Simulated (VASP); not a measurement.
# Pb (I4/mmm) in VASP: relaxation of cell and atoms with PBE

Aim: the relaxation of cell and atoms of Pb with PBE.

Everything below comes from runs of VASP 6.6.1. Logs are shortened: lines on timing, memory, paths and dates and some standing lists are left out, and cuts for length are marked.

## Step 1: The cell of the first run

The structure is tetragonal, space group I4/mmm (No. 139). Conventional cell: a = 4.825 Å, b = 4.825 Å, c = 9.862 Å, α = 90.00°, β = 90.00°, γ = 90.00°. Pb (site symmetry -4m2) has 8 Pb at 3.41 to 3.45 Å within 4.5 Å. Pb (site symmetry 4/mmm) has 8 Pb at 3.45 Å within 4.5 Å.

## Step 2: Relaxation of cell and atoms, PBE (atoms taken out)

INCAR reads:

```
SYSTEM = Pb
PREC = Accurate
ENCUT = 600
EDIFF = 1E-7
ISMEAR = 0
SIGMA = 0.1
LREAL = .False.
LASPH = .True.
NELM = 100
ALGO = Fast
ISIF = 3
LWAVE = .False.
LCHARG = .False.
GGA = PE
IBRION = 2
NSW = 90
EDIFFG = -0.0325
```

KPOINTS reads:

```
regular mesh
0
Gamma
  6 6 6
  0 0 0
```

POSCAR reads:

```
Pb
1.0
   -2.4126393848      2.4126393848      4.9312440577
    2.4126393848     -2.4126393848      4.9312440577
    2.4126393848      2.4126393848     -4.9312440577
Pb
3
Direct
    0.7500000000      0.2500000000      0.5000000000
    0.2500000000      0.7500000000      0.5000000000
    0.5000000000      0.5000000000      0.0000000000
```

Potentials or basis: VASP PAW PBE potentials, release 64 (Pb_d).

Launch:

```sh
> cat potpaw_PBE.64/Pb_d/POTCAR > POTCAR
> mpirun -np 1 vasp_std > vasp.out
```

OUTCAR:

```text
SYSTEM = Pb
   PREC = Accurate
   ENCUT = 600
   EDIFF = 1E-7
   ISMEAR = 0
   LREAL = .False.
   LASPH = .True.
   NELM = 100
   ISIF = 3
   GGA = PE
   IBRION = 2
   NSW = 90
   EDIFFG = -0.0325

 ion  position               nearest neighbor table
   1  0.750  0.250  0.500-   2 3.41   2 3.41   2 3.41   2 3.41   3 3.45   3 3.45   3 3.45   3 3.45

   2  0.250  0.750  0.500-   1 3.41   1 3.41   1 3.41   1 3.41   3 3.45   3 3.45   3 3.45   3 3.45

   3  0.500  0.500  0.000-   2 3.45   1 3.45   1 3.45   2 3.45   1 3.45   2 3.45   2 3.45   1 3.45

  LATTYP: Found a body centered tetragonal cell.
 ALAT       =     4.8252787696
 C/A-ratio  =     2.0439208979

  Lattice vectors:

 A1 = (  -2.4126393848,   2.4126393848,   4.9312440577)
 A2 = (   2.4126393848,  -2.4126393848,   4.9312440577)
 A3 = (   2.4126393848,   2.4126393848,  -4.9312440577)

Analysis of symmetry for initial positions (statically):
=====================================================================
 Subroutine PRICEL returns:
 Original cell was already a primitive cell.

 Routine SETGRP: Setting up the symmetry group for a
 body centered tetragonal supercell.

 Subroutine GETGRP returns: Found 16 space group operations
 (whereof 16 operations were pure point group operations)
 out of a pool of 16 trial point group operations.

The static configuration has the point symmetry D_4h.

Analysis of symmetry for dynamics (positions and initial velocities):
=====================================================================
 Subroutine PRICEL returns:
 Original cell was already a primitive cell.

 Routine SETGRP: Setting up the symmetry group for a
 body centered tetragonal supercell.

 Subroutine GETGRP returns: Found 16 space group operations
 (whereof 16 operations were pure point group operations)
 out of a pool of 16 trial point group operations.

The dynamic configuration has the point symmetry D_4h.

 Subroutine INISYM returns: Found 16 space group operations
 (whereof 16 operations are pure point group operations),
 and found     1 'primitive' translations

----------------------------------------------------------------------------------------

                                     Primitive cell

  volume of cell :     114.8157

  direct lattice vectors                    reciprocal lattice vectors
    -2.412639385  2.412639385  4.931244058     0.000000000  0.207241912  0.101394292
     2.412639385 -2.412639385  4.931244058     0.207241912  0.000000000  0.101394292
     2.412639385  2.412639385 -4.931244058     0.207241912  0.207241912  0.000000000
[... 70 lines left out ...]
   total plane-waves  NPLWV = 110592
   dimension x,y,z NGX =    48 NGY =   48 NGZ =   48
   dimension x,y,z NGXF=    96 NGYF=   96 NGZF=   96
   ions per type =               3
   NGX,Y,Z   is equivalent  to a cutoff of  13.31, 13.31, 13.31 a.u.
   NGXF,Y,Z  is equivalent  to a cutoff of  26.61, 26.61, 26.61 a.u.
 SYSTEM =  Pb
   PREC   = accura    normal or accurate (medium, high low for compatibility)
   ISTART =      0    job   : 0-new  1-cont  2-samecut
   ICHARG =      2    charge: 1-file 2-atom 10-const
   ISPIN  =      1    spin polarized calculation?
   LNONCOLLINEAR =      F non collinear calculations
   LSORBIT =      F    spin-orbit coupling
   LASPH  =      T    aspherical Exc in radial PAW
   ENCUT  =  600.0 eV  44.10 Ry    6.64 a.u.  11.98 11.98 11.98*2*pi/ulx,y,z
   NELM   =    100;   NELMIN=  2; NELMDL= -5     # of ELM steps
   EDIFF  = 0.1E-06   stopping-criterion for ELM
   LREAL  =      F    real-space projection
   EDIFFG = -.3E-01   stopping-criterion for IOM
   NSW    =     90    number of steps for IOM
   IBRION =      2    ionic relax: 0-MD 1-quasi-New 2-CG
   NFREE  =      1    steps in history (QN), initial steepest desc. (CG)
   ISIF   =      3    stress and relaxation
   ISYM   =      2    0-nonsym 1-usesym 2-fastsym
   POTIM  = 0.5000    time-step for ionic-motion
   TEBEG  =    0.0;   TEEND  =   0.0 temperature during run
   PSTRESS=    0.0 pullay stress
   NELECT =      42.0000    total number of electrons
   NUPDOWN=      -1.0000    fix difference up-down
   EMIN   =  10.00;   EMAX   =-10.00  energy-range for DOS
   EFERMI =   0.00;   METHOD = LEGACY
   ISMEAR =     0;   SIGMA  =   0.10  broadening in eV -4-tet -1-fermi 0-gaus
   EFERMI_NEDOS =   21; number of points for ismear=-14 and -15
   IALGO  =     68    algorithm
   IMIX   =      4    mixing-type and parameters
     AMIX     =   0.40;   BMIX     =  1.00
     AMIX_MAG =   1.60;   BMIX_MAG =  1.00
  volume/ion in A,a.u.               =      38.27       258.27
  Fermi-wavevector in a.u.,A,eV,Ry     =   1.170822  2.212532 18.651191  1.370824
  Thomas-Fermi vector in A             =   2.307275
   LORBIT       =      0    0 simple, 1 ext, 2 COOP (PROOUT), +10 PAW based schemes
   GGA     = PE    functional components
   LHFCALC =     F    Hartree Fock is set to
   AEXX    =    0.0000 exact exchange contribution
   IVDW    =     0    specifies the selected vdW correction
   LEPSILON=     F    determine dielectric tensor
   LRPA    =     F    only Hartree local field effects (RPA)
 conjugate gradient relaxation of ions
 non-spin polarized calculation
 RMM-DIIS sequential band-by-band and
 Gauss-broadening in eV      SIGMA  =   0.10
  energy-cutoff  :      600.00
  volume of cell :      114.82
 maximum number of plane-waves:      3884
   NGX = 23   NGY = 23   NGZ = 23

--------------------------------------- Ionic step        1  -------------------------------------------

 number of electron      41.9999999 magnetization

 Free energy of the ion-electron system (eV)
  ---------------------------------------------------
  ext. energy  EPLUGINS =         0.00000000
  ---------------------------------------------------
  free energy    TOTEN  =       -10.33341048 eV

  energy without entropy =      -10.32454159  energy(sigma->0) =      -10.32897603

 E-fermi :   4.7484     XC(G=0):  -8.9171

 val. band max:        4.7421382720   @ k =  -0.3333   0.3333   0.0000
 cond. band min:       4.7802066382   @ k =  -0.3333   0.5000   0.1667
 fundamental gap:      0.0380683662
 Fermi energy:         4.7483523611

 k-point     1 :       0.0000    0.0000    0.0000
  band No.  band energies     occupation
      1     -12.2776      2.00000
      2     -12.1677      2.00000
      3     -12.1401      2.00000
      4     -12.1012      2.00000
      5     -12.1012      2.00000
      6     -12.0851      2.00000
[... 847 lines left out ...]
--------------------------------------- Ionic step        6  -------------------------------------------

 number of electron      41.9999999 magnetization

 Free energy of the ion-electron system (eV)
  ---------------------------------------------------
  ext. energy  EPLUGINS =         0.00000000
  ---------------------------------------------------
  free energy    TOTEN  =       -10.38754944 eV

  energy without entropy =      -10.37980864  energy(sigma->0) =      -10.38367904

 E-fermi :   5.1306     XC(G=0):  -9.0797

 val. band max:        5.1170621159   @ k =  -0.1667   0.1667   0.1667
 cond. band min:       5.1484358265   @ k =  -0.1667   0.1667   0.1667
 fundamental gap:      0.0313737106
 Fermi energy:         5.1305936075

 k-point     1 :       0.0000    0.0000    0.0000
  band No.  band energies     occupation
      1     -11.9115      2.00000
      2     -11.8418      2.00000
      3     -11.7948      2.00000
      4     -11.7822      2.00000
      5     -11.7822      2.00000
      6     -11.7584      2.00000
[... 693 lines left out ...]
  FREE ENERGIE OF THE ION-ELECTRON SYSTEM (eV)
  ---------------------------------------------------
  free  energy   TOTEN  =       -10.3875494419 eV

  energy  without entropy=      -10.3798086362  energy(sigma->0) =      -10.38367904

 reached required accuracy - stopping structural energy minimisation
```

CONTCAR:

```text
Pb
   1.00000000000000
    -2.4817154648450526    2.4817154648450526    4.4845096535491278
     2.4817154648450526   -2.4817154648450526    4.4845096535491278
     2.4817154648450526    2.4817154648450526   -4.4845096535491278
  Pb
     3
Direct
     0.7500000000000000    0.2500000000000000    0.5000000000000000
     0.2500000000000000    0.7500000000000000    0.5000000000000000
     0.5000000000000000    0.5000000000000000    0.0000000000000000

  0.00000000E+00  0.00000000E+00  0.00000000E+00
  0.00000000E+00  0.00000000E+00  0.00000000E+00
  0.00000000E+00  0.00000000E+00  0.00000000E+00
```

Wall time 12 min (1 thread of Intel Xeon Platinum 8259CL at 2.50GHz (Skylake/Cascade Lake), shared host); peak memory 0.37 GiB.

Results:

* Free energy: -10.3875 eV
* Relaxed volume: 36.83 Å³/atom
* Relaxed cell: a = 5.695 Å, b = 5.695 Å, c = 5.695 Å, α = 128.33°, β = 128.33°, γ = 76.10°
* Space group after relaxing (to 0.1 Å): I4/mmm (No. 139)
* Energy gained by relaxing: 18.0 meV/atom
* Ionic steps: 6
* Pressure after relaxing: 0.0 GPa
* Band gap on the k mesh: zero (bands 21 and 22 overlap by 1.20 eV)

The path:
| step | energy change (eV) | largest force (eV/Å) | pressure (GPa) | volume (Å³) |
| --- | --- | --- | --- | --- |
| 1 | 0.0000 | 0.0000 | -1.36 | 114.82 |
| 2 | -0.0333 | 0.0000 | 0.11 | 109.51 |
| 3 | -0.0336 | 0.0000 | 0.30 | 108.93 |
| 4 | -0.0416 | 0.0000 | 0.23 | 109.22 |
| 5 | -0.0496 | 0.0000 | 0.15 | 109.70 |
| 6 | -0.0541 | 0.0000 | 0.00 | 110.48 |

Final structure:
```
Pb
1.0
    -2.48172    2.48172    4.48451
     2.48172   -2.48172    4.48451
     2.48172    2.48172   -4.48451
Pb
3
Direct
  0.75000 0.25000 0.50000
  0.25000 0.75000 0.50000
  0.50000 0.50000 0.00000
```

Levels at points of the mesh, in eV from the Fermi level:
```
           k point  band 19  band 20  band 21  band 22  band 23  band 24
(0.00, 0.00, 0.00)    -1.63    -0.85    -0.85     0.53     0.53     0.77
(0.50, 0.00, 0.00)    -2.02    -0.72    -0.32     0.40     0.74     2.49
(0.50, 0.50, 0.00)    -3.42    -2.61    -1.49     1.77     1.90     3.61
(0.50, 0.50, 0.50)    -2.33    -2.33     0.16     3.07     3.27     4.12
```

Caveat: the cell differs from its parent crystal (atoms taken out); spin-orbit coupling is left out, which moves the levels of the heavy elements.

The gap in the log of VASP goes by the Fermi energy; the results here count the filled bands.